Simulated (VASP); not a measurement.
# Ga15H2N16 (a cell with a defect) in VASP: further runs

Runs on Ga15H2N16 (a cell with a defect). Level: PBE. Tasks: single point.

Program: VASP 6.6.1. These are calculated values, not measurements. Logs are shortened: lines on timing, memory, paths and dates and some standing lists are left out, and cuts for length are marked.

## (1) The cell of the first run

The cell holds a defect, 33 atoms: a = 6.437 Å, b = 6.437 Å, c = 10.487 Å, α = 90.00°, β = 90.00°, γ = 120.00°.

## (2) Single point, PBE, collinear spin

Input file INCAR:

```
SYSTEM = Ga15H2N16
  ALGO = Normal
  EDIFF = 1E-7
  ENCUT = 520
  GGA = PE
  ISIF = 2
  ISMEAR = 0
  ISPIN = 2
  LASPH = .TRUE.
  LCHARG = .FALSE.
  LORBIT = 11
  LREAL = Auto
  LWAVE = .FALSE.
  MAGMOM = 0 0 0 0 0 0 0 0 0 0 0 0 0 0 0 0 0.01 0.04 0 0 0.01 0 0 0 0 0.05 0.46 0.18 0.03 0.04 0 0 0
  NBANDS = 164
  NELM = 150
  NUPDOWN = 1.0
  PREC = Accurate
  SIGMA = 0.01
```

Input file KPOINTS:

```
Automatic mesh
0
Gamma
  1 1 1
  0.25 0.25 0.25
```

Input file POSCAR:

```
Ga15H2N16
1.0
    6.4372426900      0.0000000029      0.0000000000
   -3.2186213475      5.5748156986      0.0000000000
    0.0000000000      0.0000000000     10.4870679900
Ga N H
15 16 2
Direct
    0.3342927364      0.1631865852      0.2474250387
    0.1678846894      0.3385579811      0.5000857606
    0.3335076015      0.1651596844      0.7485287046
    0.1659716194      0.3342776524      0.9991143714
    0.3347379355      0.6643197055      0.2496398860
    0.1603362234      0.8278414418      0.5002889812
    0.3358947818      0.6669892064      0.7500688479
    0.1654494077      0.8331500566      1.0001978480
    0.8343789920      0.1627129498      0.2467121508
    0.8363619347      0.1644527605      0.7480878392
    0.6659440998      0.3341277227      0.9988533230
    0.8331897294      0.6596227233      0.2540330818
    0.6652900291      0.8248934280      0.5000410951
    0.8371624738      0.6687402128      0.7484084708
    0.6653036924      0.8320658022      0.9997149956
    0.3217567149      0.1635438711      0.4358130201
    0.1678871974      0.3311663678      0.1875268317
    0.3321394103      0.1666356764      0.9388113316
    0.1690414184      0.3339799387      0.6881830517
    0.3336134965      0.6683601232      0.4384381243
    0.1665806256      0.8293281330      0.1885798212
    0.3328490424      0.6668737800      0.9385213580
    0.1695112449      0.8335970347      0.6893074651
    0.8401886733      0.1606863564      0.4356373701
    0.6673823740      0.3295286765      0.1879668442
    0.8322867571      0.1656100910      0.9386010522
    0.6699292520      0.3343264834      0.7033934076
    0.8361787995      0.6731043130      0.4383663950
    0.6677715852      0.8291413001      0.1882327299
    0.8336167255      0.6677971525      0.9387574676
    0.6679301232      0.8327977751      0.6886114748
    0.4977434034      0.2726700906      0.4664415794
    0.7644331258      0.2594951729      0.4667480074
```

Potentials or basis: VASP PAW PBE potentials, release 64 (Ga_d, N, H).

Command:

```console
cat potpaw_PBE.64/Ga_d/POTCAR potpaw_PBE.64/N/POTCAR potpaw_PBE.64/H/POTCAR > POTCAR
mpirun -np 1 vasp_std > vasp.out
```

OUTCAR:

```text
SYSTEM = Ga15H2N16
   EDIFF = 1E-7
   ENCUT = 520
   GGA = PE
   ISIF = 2
   ISMEAR = 0
   ISPIN = 2
   LASPH = .TRUE.
   LORBIT = 11
   LREAL = Auto
   NELM = 150
   NUPDOWN = 1.0
   PREC = Accurate

 ion  position               nearest neighbor table
   1  0.334  0.163  0.247-  25 1.96  21 1.96  17 1.97  16 1.98
   2  0.168  0.339  0.500-  20 1.95  24 1.95  16 1.95  19 1.97
   3  0.334  0.165  0.749-  27 1.93  23 1.95  19 1.96  18 2.00
   4  0.166  0.334  0.999-  22 1.96  18 1.97  26 1.97  17 1.98
   5  0.335  0.664  0.250-  21 1.96  29 1.97  17 1.97  20 1.98
   6  0.160  0.828  0.500-  28 1.92  20 1.97  23 1.98  16 1.99
[... 18 lines left out ...]
  25  0.667  0.330  0.188-   1 1.96   9 1.96  12 1.97  11 1.98
  26  0.832  0.166  0.939-   4 1.97  15 1.97  11 1.97  10 2.00
  27  0.670  0.334  0.703-  14 1.92  10 1.93   3 1.93
  28  0.836  0.673  0.438-  13 1.91   6 1.92  12 1.93
  29  0.668  0.829  0.188-   9 1.96   5 1.97  15 1.98  12 1.99
  30  0.834  0.668  0.939-   8 1.96  15 1.96  11 1.96  14 2.00
  31  0.668  0.833  0.689-  10 1.95   7 1.96  14 1.96  13 1.98
  32  0.498  0.273  0.466-  16 1.04
  33  0.764  0.259  0.467-  24 1.03

  LATTYP: Found a hexagonal cell.
 ALAT       =     6.4372426900
 C/A-ratio  =     1.6291242221

  Lattice vectors:

 A1 = (   6.4372426900,   0.0000000029,   0.0000000000)
 A2 = (  -3.2186213475,   5.5748156986,   0.0000000000)
 A3 = (   0.0000000000,   0.0000000000,  10.4870679900)

Analysis of symmetry for initial positions (statically):
=====================================================================
 Subroutine PRICEL returns:
 Original cell was already a primitive cell.

 Routine SETGRP: Setting up the symmetry group for a
 hexagonal supercell.

 Subroutine GETGRP returns: Found  1 space group operations
 (whereof  1 operations were pure point group operations)
 out of a pool of 24 trial point group operations.

The static configuration has the point symmetry C_1 .

Analysis of symmetry for dynamics (positions and initial velocities):
=====================================================================
 Subroutine PRICEL returns:
 Original cell was already a primitive cell.

 Routine SETGRP: Setting up the symmetry group for a
 hexagonal supercell.

 Subroutine GETGRP returns: Found  1 space group operations
 (whereof  1 operations were pure point group operations)
 out of a pool of 24 trial point group operations.

The dynamic configuration has the point symmetry C_1 .

Analysis of structural, dynamic, and magnetic symmetry:
=====================================================================
 Subroutine PRICEL returns:
 Original cell was already a primitive cell.

 Routine SETGRP: Setting up the symmetry group for a
 hexagonal supercell.

 Subroutine GETGRP returns: Found  1 space group operations
 (whereof  1 operations were pure point group operations)
 out of a pool of 24 trial point group operations.

The overall configuration has the point symmetry C_1 .

 Subroutine INISYM returns: Found  1 space group operations
 (whereof  1 operations are pure point group operations),
 and found     1 'primitive' translations

----------------------------------------------------------------------------------------

                                     Primitive cell

  volume of cell :     376.3436

  direct lattice vectors                    reciprocal lattice vectors
     6.437242690  0.000000003  0.000000000     0.155346015  0.089689064  0.000000000
    -3.218621348  5.574815699  0.000000000    -0.000000000  0.179378127  0.000000000
     0.000000000  0.000000000 10.487067990     0.000000000  0.000000000  0.095355537

  length of vectors
     6.437242690  6.437242690 10.487067990     0.179378127  0.179378127  0.095355537

  position of ions in fractional coordinates (direct lattice)
     0.334292736  0.163186585  0.247425039
[... 100 lines left out ...]
 -0.250000 -0.250000  0.250000      2.000000
  0.250000  0.500000  0.250000      2.000000
  0.500000 -0.250000  0.250000      2.000000
   k-points           NKPTS =      6   k-points in BZ     NKDIM =      6   number of bands    NBANDS=    164
   number of dos      NEDOS =    301   number of ions     NIONS =     33
   total plane-waves  NPLWV = 184320
   dimension x,y,z NGX =    48 NGY =   48 NGZ =   80
   dimension x,y,z NGXF=    96 NGYF=   96 NGZF=  160
   ions per type =              15  16   2
   NGX,Y,Z   is equivalent  to a cutoff of  12.40, 12.40, 12.68 a.u.
   NGXF,Y,Z  is equivalent  to a cutoff of  24.79, 24.79, 25.36 a.u.
 SYSTEM =  Ga15H2N16
   PREC   = accura    normal or accurate (medium, high low for compatibility)
   ISTART =      0    job   : 0-new  1-cont  2-samecut
   ICHARG =      2    charge: 1-file 2-atom 10-const
   ISPIN  =      2    spin polarized calculation?
   LNONCOLLINEAR =      F non collinear calculations
   LSORBIT =      F    spin-orbit coupling
   LASPH  =      T    aspherical Exc in radial PAW
   ENCUT  =  520.0 eV  38.22 Ry    6.18 a.u.  11.97 11.97 19.50*2*pi/ulx,y,z
   NELM   =    150;   NELMIN=  2; NELMDL= -5     # of ELM steps
   EDIFF  = 0.1E-06   stopping-criterion for ELM
   LREAL  =      T    real-space projection
   EDIFFG = 0.1E-05   stopping-criterion for IOM
   NSW    =      0    number of steps for IOM
   IBRION =     -1    ionic relax: 0-MD 1-quasi-New 2-CG
   NFREE  =      0    steps in history (QN), initial steepest desc. (CG)
   ISIF   =      2    stress and relaxation
   ISYM   =      2    0-nonsym 1-usesym 2-fastsym
   POTIM  = 0.5000    time-step for ionic-motion
   TEBEG  =    0.0;   TEEND  =   0.0 temperature during run
   PSTRESS=    0.0 pullay stress
   NELECT =     277.0000    total number of electrons
   NUPDOWN=       1.0000    fix difference up-down
   EMIN   =  10.00;   EMAX   =-10.00  energy-range for DOS
   EFERMI =   0.00;   METHOD = LEGACY
   ISMEAR =     0;   SIGMA  =   0.01  broadening in eV -4-tet -1-fermi 0-gaus
   EFERMI_NEDOS =   21; number of points for ismear=-14 and -15
   IALGO  =     38    algorithm
   IMIX   =      4    mixing-type and parameters
     AMIX     =   0.40;   BMIX     =  1.00
     AMIX_MAG =   1.60;   BMIX_MAG =  1.00
  volume/ion in A,a.u.               =      11.40        76.96
  Fermi-wavevector in a.u.,A,eV,Ry     =   1.478109  2.793222 29.726111  2.184808
  Thomas-Fermi vector in A             =   2.592431
   LORBIT       =     11    0 simple, 1 ext, 2 COOP (PROOUT), +10 PAW based schemes
   GGA     = PE    functional components
   LHFCALC =     F    Hartree Fock is set to
   AEXX    =    0.0000 exact exchange contribution
   IVDW    =     0    specifies the selected vdW correction
   LEPSILON=     F    determine dielectric tensor
   LRPA    =     F    only Hartree local field effects (RPA)
 spin polarized calculation
 Gauss-broadening in eV      SIGMA  =   0.01
  energy-cutoff  :      520.00
  volume of cell :      376.34
 maximum number of plane-waves:     10144
   NGX = 23   NGY = 23   NGZ = 39

 number of electron     276.9999922 magnetization       1.0000000

 Free energy of the ion-electron system (eV)
  ---------------------------------------------------
  ext. energy  EPLUGINS =         0.00000000
  ---------------------------------------------------
  free energy    TOTEN  =      -199.74604565 eV

  energy without entropy =     -199.74604565  energy(sigma->0) =     -199.74604565

 E-fermi :   4.5323     XC(G=0): -11.3270

 val. band max:        4.4188616866   @ k =   0.5000  -0.2500   0.2500
 cond. band min:       4.8211172700   @ k =  -0.2500  -0.2500   0.2500
 fundamental gap:      0.4022555835
 Fermi energy:         4.3044431267

 spin component 1

 k-point     1 :       0.2500    0.2500    0.2500
  band No.  band energies     occupation
      1     -11.1324      1.00000
      2     -10.8422      1.00000
      3     -10.7062      1.00000
      4     -10.5165      1.00000
      5     -10.4590      1.00000
      6     -10.4455      1.00000
[... 907 lines left out ...]
    149      10.5806      0.00000
    150      10.6561      0.00000
 Fermi energy:         4.5322818078

 spin component 2

 k-point     1 :       0.2500    0.2500    0.2500
  band No.  band energies     occupation
      1     -11.1188      1.00000
      2     -10.8338      1.00000
      3     -10.6695      1.00000
      4     -10.5019      1.00000
      5     -10.4427      1.00000
      6     -10.3928      1.00000
[... 907 lines left out ...]
    149      10.6086      0.00000
    150      10.6944      0.00000
 [bands above 150 left out]

------------------------ aborting loop because EDIFF is reached ----------------------------------------

  FORCE on cell =-STRESS in cart. coord.  units (eV):
  Direction    XX          YY          ZZ          XY          YZ          ZX
  --------------------------------------------------------------------------------------
  -------------------------------------------------------------------------------------
  Total       -0.4271281     -2.7486998      2.9649042     -0.3661134      1.0445349     -0.1142736
  in kB       -1.8183782    -11.7018200     12.6222498     -1.5586251      4.4468150     -0.4864880
  external PRESSURE =      -0.2993161 kB  Pullay stress =       0.0000000 kB

 VOLUME and BASIS-vectors are now :
 -----------------------------------------------------------------------------
  energy-cutoff  :      520.00
  volume of cell :      376.34
      direct lattice vectors                 reciprocal lattice vectors
     6.437242690  0.000000003  0.000000000     0.155346015  0.089689064  0.000000000
    -3.218621348  5.574815699  0.000000000    -0.000000000  0.179378127  0.000000000
     0.000000000  0.000000000 10.487067990     0.000000000  0.000000000  0.095355537

 POSITION                                       TOTAL-FORCE (eV/Angst)
 -----------------------------------------------------------------------------------
      1.62669      0.90974      2.59476        -0.052288      0.032880     -0.066291
     -0.00898      1.88740      5.24443         0.004911      0.008657      0.023464
      1.61528      0.92073      7.84987        -0.065577      0.034148     -0.001704
     -0.00751      1.86354     10.47778         0.032391     -0.030768     -0.001244
      0.01660      3.70346      2.61799        -0.007637      0.036397     -0.019837
     -1.63238      4.61506      5.24656         0.044423     -0.086090      0.018544
[... 25 lines left out ...]
      2.32647      1.52009      4.89160        -0.118964     -0.193459     -0.030463
      4.08562      1.44664      4.89482        -0.102483      0.114027      0.042860
 -----------------------------------------------------------------------------------
    total drift:                               -0.000362      0.001269      0.002904

  FREE ENERGIE OF THE ION-ELECTRON SYSTEM (eV)
  ---------------------------------------------------
  free  energy   TOTEN  =      -199.7460456466 eV

  energy  without entropy=     -199.7460456466  energy(sigma->0) =     -199.74604565

 total charge

# of ion       s       p       d       tot
------------------------------------------
    1        0.792   0.864  10.160  11.816
    2        0.794   0.880  10.166  11.840
    3        0.795   0.872  10.163  11.830
    4        0.793   0.864  10.162  11.819
    5        0.792   0.859  10.160  11.810
    6        0.791   0.864  10.162  11.816
[... 25 lines left out ...]
   32        0.610   0.083   0.000   0.692
   33        0.622   0.087   0.000   0.709
--------------------------------------------------
tot         32.914  52.898 152.433 238.245

 magnetization (x)

# of ion       s       p       d       tot
------------------------------------------
    1       -0.000   0.001   0.000   0.001
    2       -0.000  -0.000   0.000  -0.000
    3       -0.004  -0.005   0.008  -0.000
    4       -0.001   0.002   0.002   0.003
    5       -0.000  -0.000   0.001   0.000
    6       -0.001  -0.002   0.003  -0.000
[... 25 lines left out ...]
   32        0.000  -0.000   0.000   0.000
   33        0.000  -0.000   0.000   0.000
--------------------------------------------------
tot          0.009   0.665   0.041   0.715
```

Wall time 46 min (1 thread of Oxide Virtual Turin-like, shared host); peak memory 0.84 GiB.

Results:

```yaml
Free_energy: -199.7460 eV
Pressure: 0.0 GPa
Largest_force: 0.229 eV/Å
Net_moment: 1.00 μB per cell
Site_moments: Ga +0.00, -0.00, +0.01 (each value once); N +0.01, +0.04, +0.00, -0.00, +0.39, +0.16, +0.03 (each value once); H +0.00 μB
Valence_electrons_inside_the_program's_atomic_spheres: Ga 11.82, 11.84, 11.83, 11.81 (each value once); N 3.81, 3.72, 3.71, 3.82, 3.65, 3.67 (each value once); H 0.69, 0.71
```

Forces on the atoms (eV/Å):
```
Ga  -0.052  0.033 -0.066
Ga   0.005  0.009  0.023
Ga  -0.066  0.034 -0.002
Ga   0.032 -0.031 -0.001
Ga  -0.008  0.036 -0.020
Ga   0.044 -0.086  0.019
Ga  -0.045  0.017  0.007
Ga   0.070 -0.040 -0.017
Ga  -0.055  0.007  0.005
Ga  -0.005  0.003  0.049
Ga   0.079 -0.030  0.005
Ga  -0.099  0.039 -0.005
Ga   0.022 -0.001  0.003
Ga  -0.076  0.040 -0.021
Ga   0.052 -0.005  0.038
N    0.165  0.132  0.064
N    0.008  0.005  0.006
N    0.004 -0.019 -0.020
N    0.008 -0.007  0.013
N   -0.009  0.012  0.000
N   -0.009  0.025 -0.007
N   -0.020 -0.002 -0.012
N    0.005  0.008 -0.071
N    0.093 -0.117 -0.039
N   -0.028 -0.013  0.010
N    0.032  0.031 -0.016
N   -0.036  0.010  0.005
N    0.112  0.034  0.009
N   -0.017 -0.031  0.008
N    0.003 -0.017 -0.014
N    0.009  0.001  0.036
H   -0.119 -0.193 -0.030
H   -0.102  0.114  0.043
```

Stress tensor (GPa, compression positive):
```
-0.18 -0.16 -0.05
-0.16 -1.17  0.44
-0.05  0.44  1.26
```

Caveat: the k points lie up to 0.56 Å⁻¹ apart; the total moment is fixed, so each spin has its own Fermi level and the state may be an excited one.

(Continued in part 2 of 2.)
